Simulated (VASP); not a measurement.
# InAs (F-43m) in VASP: single point with LDA

Aim: the single point of InAs with LDA.

All numbers are computed with VASP 6.6.1; they aren't measurements. Logs are shortened: lines on timing, memory, paths and dates and some standing lists are left out, and cuts for length are marked.

## Step 1: The cell of the first run

Symmetry: F-43m, No. 216, cubic system. The conventional cell has a = 6.026 Å, b = 6.026 Å, c = 6.026 Å, α = 90.00°, β = 90.00°, γ = 90.00°. In (site symmetry -43m) has 4 As at 2.61 Å within 3.4 Å. As (site symmetry -43m) has 4 In at 2.61 Å within 3.4 Å.

## Step 2: Single point, LDA

INCAR reads:

```
SYSTEM = InAs
ALGO = Normal
EDIFF = 1E-6
ENCUT = 500
GGA = CA
GGA_COMPAT = .FALSE.
ISIF = 2
ISMEAR = 0
LASPH = .TRUE.
LCHARG = .TRUE.
LELF = .TRUE.
LREAL = .FALSE.
LVHAR = .TRUE.
LWAVE = .FALSE.
NBANDS = 16
NELM = 120
PREC = Accurate
SIGMA = 0.1
```

KPOINTS reads:

```
k-points
0
G
  12 12 12
  0 0 0
```

POSCAR reads:

```
InAs
1.0
    0.0000000000      3.0129536344      3.0129536344
    3.0129536344      0.0000000000      3.0129536344
    3.0129536344      3.0129536344      0.0000000000
In As
1 1
Direct
    0.0000000000      0.0000000000      0.0000000000
    0.2500000000      0.2500000000      0.2500000000
```

Potentials or basis: VASP PAW LDA potentials, release 64 (In_d, As).

On the command line:

```
$ cat potpaw_LDA.64/In_d/POTCAR potpaw_LDA.64/As/POTCAR > POTCAR
$ mpirun -np 1 vasp_std > vasp.out
```

OUTCAR:

```text
SYSTEM = InAs
   EDIFF = 1E-6
   ENCUT = 500
   GGA = CA
   ISIF = 2
   ISMEAR = 0
   LASPH = .TRUE.
   LREAL = .FALSE.
   NELM = 120
   PREC = Accurate

 ion  position               nearest neighbor table
   1  0.000  0.000  0.000-   2 2.61   2 2.61   2 2.61   2 2.61
   2  0.250  0.250  0.250-   1 2.61   1 2.61   1 2.61   1 2.61

  LATTYP: Found a face centered cubic cell.
 ALAT       =     6.0259072688

  Lattice vectors:

 A1 = (   0.0000000000,   3.0129536344,   3.0129536344)
 A2 = (   3.0129536344,   0.0000000000,   3.0129536344)
 A3 = (   3.0129536344,   3.0129536344,   0.0000000000)

Analysis of symmetry for initial positions (statically):
=====================================================================
 Subroutine PRICEL returns:
 Original cell was already a primitive cell.

 Routine SETGRP: Setting up the symmetry group for a
 face centered cubic supercell.

 Subroutine GETGRP returns: Found 24 space group operations
 (whereof 24 operations were pure point group operations)
 out of a pool of 48 trial point group operations.

The static configuration has the point symmetry T_d .

Analysis of symmetry for dynamics (positions and initial velocities):
=====================================================================
 Subroutine PRICEL returns:
 Original cell was already a primitive cell.

 Routine SETGRP: Setting up the symmetry group for a
 face centered cubic supercell.

 Subroutine GETGRP returns: Found 24 space group operations
 (whereof 24 operations were pure point group operations)
 out of a pool of 48 trial point group operations.

The dynamic configuration has the point symmetry T_d .

 Subroutine INISYM returns: Found 24 space group operations
 (whereof 24 operations are pure point group operations),
 and found     1 'primitive' translations

----------------------------------------------------------------------------------------

                                     Primitive cell

  volume of cell :      54.7025

  direct lattice vectors                    reciprocal lattice vectors
     0.000000000  3.012953634  3.012953634    -0.165950114  0.165950114  0.165950114
     3.012953634  0.000000000  3.012953634     0.165950114 -0.165950114  0.165950114
     3.012953634  3.012953634  0.000000000     0.165950114  0.165950114 -0.165950114

  length of vectors
     4.260959893  4.260959893  4.260959893     0.287434029  0.287434029  0.287434029

  position of ions in fractional coordinates (direct lattice)
     0.000000000  0.000000000  0.000000000
     0.250000000  0.250000000  0.250000000

  ion indices of the primitive-cell ions
   primitive index   ion index
                 1           1
                 2           2

----------------------------------------------------------------------------------------

 KPOINTS: k-points

Automatic generation of k-mesh.
 Grid dimensions read from file:
 generate k-points for:   12   12   12

 Generating k-lattice:

  Cartesian coordinates                     Fractional coordinates (reciprocal lattice)
    -0.013829176  0.013829176  0.013829176     0.083333333  0.000000000  0.000000000
     0.013829176 -0.013829176  0.013829176     0.000000000  0.083333333  0.000000000
     0.013829176  0.013829176 -0.013829176     0.000000000  0.000000000  0.083333333

  Length of vectors
     0.023952836  0.023952836  0.023952836

  Shift w.r.t. Gamma in fractional coordinates (k-lattice)
     0.000000000  0.000000000  0.000000000

 Subroutine IBZKPT returns following result:
 ===========================================

 Found     72 irreducible k-points:

 Following reciprocal coordinates:
            Coordinates               Weight
  0.000000  0.000000  0.000000      1.000000
  0.083333  0.000000  0.000000      8.000000
  0.166667  0.000000  0.000000      8.000000
  0.250000  0.000000  0.000000      8.000000
  0.333333  0.000000  0.000000      8.000000
  0.416667  0.000000  0.000000      8.000000
[... 16 lines left out ...]
  0.500000  0.166667  0.000000     24.000000
 -0.416667  0.166667  0.000000     24.000000
 [... further k-points ...]
   k-points           NKPTS =     72   k-points in BZ     NKDIM =     72   number of bands    NBANDS=     16
   number of dos      NEDOS =    301   number of ions     NIONS =      2
   total plane-waves  NPLWV =  32768
   dimension x,y,z NGX =    32 NGY =   32 NGZ =   32
   dimension x,y,z NGXF=    64 NGYF=   64 NGZF=   64
   ions per type =               1   1
   NGX,Y,Z   is equivalent  to a cutoff of  12.49, 12.49, 12.49 a.u.
   NGXF,Y,Z  is equivalent  to a cutoff of  24.97, 24.97, 24.97 a.u.
 SYSTEM =  InAs
   PREC   = accura    normal or accurate (medium, high low for compatibility)
   ISTART =      0    job   : 0-new  1-cont  2-samecut
   ICHARG =      2    charge: 1-file 2-atom 10-const
   ISPIN  =      1    spin polarized calculation?
   LNONCOLLINEAR =      F non collinear calculations
   LSORBIT =      F    spin-orbit coupling
   LASPH  =      T    aspherical Exc in radial PAW
   ENCUT  =  500.0 eV  36.75 Ry    6.06 a.u.   7.77  7.77  7.77*2*pi/ulx,y,z
   NELM   =    120;   NELMIN=  2; NELMDL= -5     # of ELM steps
   EDIFF  = 0.1E-05   stopping-criterion for ELM
   LREAL  =      F    real-space projection
   EDIFFG = 0.1E-04   stopping-criterion for IOM
   NSW    =      0    number of steps for IOM
   IBRION =     -1    ionic relax: 0-MD 1-quasi-New 2-CG
   NFREE  =      0    steps in history (QN), initial steepest desc. (CG)
   ISIF   =      2    stress and relaxation
   ISYM   =      2    0-nonsym 1-usesym 2-fastsym
   POTIM  = 0.5000    time-step for ionic-motion
   TEBEG  =    0.0;   TEEND  =   0.0 temperature during run
   PSTRESS=    0.0 pullay stress
   NELECT =      18.0000    total number of electrons
   NUPDOWN=      -1.0000    fix difference up-down
   EMIN   =  10.00;   EMAX   =-10.00  energy-range for DOS
   EFERMI =   0.00;   METHOD = LEGACY
   ISMEAR =     0;   SIGMA  =   0.10  broadening in eV -4-tet -1-fermi 0-gaus
   EFERMI_NEDOS =   21; number of points for ismear=-14 and -15
   IALGO  =     38    algorithm
   IMIX   =      4    mixing-type and parameters
     AMIX     =   0.40;   BMIX     =  1.00
     AMIX_MAG =   1.60;   BMIX_MAG =  1.00
  volume/ion in A,a.u.               =      27.35       184.58
  Fermi-wavevector in a.u.,A,eV,Ry     =   1.130221  2.135807 17.380063  1.277399
  Thomas-Fermi vector in A             =   2.266916
   LORBIT       =      0    0 simple, 1 ext, 2 COOP (PROOUT), +10 PAW based schemes
   GGA     = CA    functional components
   LHFCALC =     F    Hartree Fock is set to
   AEXX    =    0.0000 exact exchange contribution
   IVDW    =     0    specifies the selected vdW correction
   LEPSILON=     F    determine dielectric tensor
   LRPA    =     F    only Hartree local field effects (RPA)
 non-spin polarized calculation
 Gauss-broadening in eV      SIGMA  =   0.10
  energy-cutoff  :      500.00
  volume of cell :       54.70
 maximum number of plane-waves:      1411
   NGX = 15   NGY = 15   NGZ = 15

 number of electron      17.9999992 magnetization

 Free energy of the ion-electron system (eV)
  ---------------------------------------------------
  ext. energy  EPLUGINS =         0.00000000
  ---------------------------------------------------
  free energy    TOTEN  =        -9.02983925 eV

  energy without entropy =       -9.02969014  energy(sigma->0) =       -9.02976470

 E-fermi :   4.5028     XC(G=0):  -9.4573

 val. band max:        4.4452403519   @ k =   0.0000   0.0000   0.0000
 cond. band min:       5.1885794495   @ k =   0.0833   0.0000   0.0000
 fundamental gap:      0.7433390975
 Fermi energy:         4.5027952790

 k-point     1 :       0.0000    0.0000    0.0000
  band No.  band energies     occupation
      1      -9.9334      2.00000
      2      -9.9334      2.00000
      3      -9.9334      2.00000
      4      -9.8003      2.00000
      5      -9.8003      2.00000
      6      -7.5375      2.00000
[... 8 lines left out ...]
     15      14.1908      0.00000
     16      14.1908      0.00000

 k-point     2 :       0.0833    0.0000    0.0000
  band No.  band energies     occupation
      1      -9.9436      2.00000
      2      -9.9305      2.00000
      3      -9.9305      2.00000
      4      -9.8004      2.00000
      5      -9.8004      2.00000
      6      -7.4629      2.00000
[... 8 lines left out ...]
     15      13.5499      0.00000
     16      13.5499      0.00000

 k-point     3 :       0.1667    0.0000    0.0000
  band No.  band energies     occupation
      1      -9.9704      2.00000
      2      -9.9230      2.00000
      3      -9.9230      2.00000
      4      -9.8004      2.00000
      5      -9.8004      2.00000
      6      -7.2474      2.00000
[... 8 lines left out ...]
     15      13.0295      0.00000
     16      13.0295      0.00000

 k-point     4 :       0.2500    0.0000    0.0000
  band No.  band energies     occupation
      1     -10.0048      2.00000
      2      -9.9139      2.00000
      3      -9.9139      2.00000
      4      -9.7991      2.00000
      5      -9.7991      2.00000
      6      -6.9173      2.00000
[... 8 lines left out ...]
     15      12.9904      0.00000
     16      12.9904      0.00000
[... 324 lines left out ...]
 k-point    22 :       0.4167    0.1667    0.0000
  band No.  band energies     occupation
      1     -10.0650      2.00000
      2      -9.8942      2.00000
      3      -9.8876      2.00000
      4      -9.8105      2.00000
      5      -9.7882      2.00000
      6      -6.1966      2.00000
[... 8 lines left out ...]
     15      14.4828      0.00000
     16      15.2365      0.00000

 k-point    23 :       0.5000    0.1667    0.0000
  band No.  band energies     occupation
      1     -10.0765      2.00000
      2      -9.8931      2.00000
      3      -9.8857      2.00000
      4      -9.8052      2.00000
      5      -9.7896      2.00000
      6      -5.9146      2.00000
[... 8 lines left out ...]
     15      14.7782      0.00000
     16      15.3035      0.00000

 k-point    24 :      -0.4167    0.1667    0.0000
  band No.  band energies     occupation
      1     -10.0763      2.00000
      2      -9.8936      2.00000
      3      -9.8872      2.00000
      4      -9.7999      2.00000
      5      -9.7940      2.00000
      6      -5.8700      2.00000
[... 8 lines left out ...]
     15      14.1245      0.00000
     16      14.4990      0.00000

 [... further k-points ...]

------------------------ aborting loop because EDIFF is reached ----------------------------------------

  FORCE on cell =-STRESS in cart. coord.  units (eV):
  Direction    XX          YY          ZZ          XY          YZ          ZX
  --------------------------------------------------------------------------------------
  -------------------------------------------------------------------------------------
  Total        0.0505325      0.0505325      0.0505325      0.0000000      0.0000000      0.0000000
  in kB        1.4800406      1.4800406      1.4800406      0.0000000      0.0000000      0.0000000
  external PRESSURE =       1.4800406 kB  Pullay stress =       0.0000000 kB

 VOLUME and BASIS-vectors are now :
 -----------------------------------------------------------------------------
  energy-cutoff  :      500.00
  volume of cell :       54.70
      direct lattice vectors                 reciprocal lattice vectors
     0.000000000  3.012953634  3.012953634    -0.165950114  0.165950114  0.165950114
     3.012953634  0.000000000  3.012953634     0.165950114 -0.165950114  0.165950114
     3.012953634  3.012953634  0.000000000     0.165950114  0.165950114 -0.165950114

 POSITION                                       TOTAL-FORCE (eV/Angst)
 -----------------------------------------------------------------------------------
      0.00000      0.00000      0.00000        -0.000000     -0.000000     -0.000000
      1.50648      1.50648      1.50648         0.000000      0.000000      0.000000
 -----------------------------------------------------------------------------------
    total drift:                               -0.000000     -0.000000     -0.000000

  FREE ENERGIE OF THE ION-ELECTRON SYSTEM (eV)
  ---------------------------------------------------
  free  energy   TOTEN  =        -9.0298392535 eV

  energy  without entropy=       -9.0296901445  energy(sigma->0) =       -9.02976470
```

It took 29 s on 1 thread of Intel Xeon (Emerald Rapids), shared host; peak memory 0.19 GiB.

Results:

```
Free energy            : -9.0298 eV
Pressure               : 0.1 GPa
Band gap on the k mesh : zero (filled and empty bands touch)
```

Caveat: semilocal functionals underestimate gaps, and a narrow one can read as zero; spin-orbit coupling is left out, which moves the levels of the heavy elements.

The gap in the log of VASP goes by the Fermi energy; the results here count the filled bands.